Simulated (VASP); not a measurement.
## Ta4O: single point with PBEsol

Ta4O:

```xyz
5
Lattice="3.2575 0.0000 0.0000 0.0000 3.2575 0.0000 0.0000 0.0000 7.4093" Properties=species:S:1:pos:R:3 pbc="T T T"
Ta    0.0000    0.0000    3.7047
Ta    1.6287    1.6287    5.8027
Ta    1.6287    1.6287    1.6067
Ta    0.0000    0.0000    0.0000
O     1.6287    1.6287    3.7047
```

```
Program             : VASP 6.6.1
Task                : single point
Functional          : PBEsol
Potentials or basis : VASP PAW PBE potentials, release 64 (Ta_pv, O)
Cutoff              : 520 eV
k mesh              : 12 × 12 × 6
Occupations         : gaussian, width 0.1 eV
Spin                : no spin polarisation
```

```json
{"Pressure": "-7.9 GPa", "Largest force": "0.059 eV/Å", "Band gap on the k mesh": "zero (bands 25 and 26 overlap by 0.98 eV)"}
```

Forces on the atoms (eV/Å):
```
Ta   0.000  0.000  0.000
Ta   0.000  0.000 -0.059
Ta   0.000  0.000  0.059
Ta   0.000  0.000  0.000
O    0.000  0.000  0.000
```

Stress tensor (GPa, compression positive):
```
-7.73  0.00  0.00
 0.00 -7.73  0.00
 0.00  0.00 -8.20
```

Levels at points of the mesh, in eV from the Fermi level:
| k point | band 22 | band 23 | band 24 | band 25 | band 26 | band 27 | band 28 | band 29 |
| --- | --- | --- | --- | --- | --- | --- | --- | --- |
| (0.00, 0.00, 0.00) | -1.54 | -0.45 | -0.45 | -0.23 | 0.49 | 1.05 | 1.05 | 1.29 |
| (0.50, 0.00, 0.00) | -1.09 | -0.92 | -0.66 | 0.23 | 0.92 | 0.94 | 1.34 | 1.74 |
| (0.50, 0.50, 0.00) | -1.48 | -1.48 | -0.65 | -0.65 | 1.63 | 2.38 | 2.78 | 2.78 |
| (0.00, 0.00, 0.50) | -0.55 | -0.52 | -0.52 | 0.13 | 0.69 | 0.69 | 0.77 | 1.07 |
| (0.50, 0.00, 0.50) | -1.17 | -1.00 | -0.62 | -0.41 | 1.04 | 1.31 | 1.56 | 1.85 |
| (0.50, 0.50, 0.50) | -1.68 | -1.68 | 0.05 | 0.05 | 1.63 | 1.94 | 1.94 | 2.89 |

Run time: 98 s on 1 thread of AMD EPYC 9R45 96-Core Processor (Zen 5), on a shared host, peak memory 0.31 GiB.

Caveat: the cell stands under tension; the PAW data sets were made with another functional, which shifts forces and pressure a little; spin-orbit coupling is left out, which moves the levels of the heavy elements.
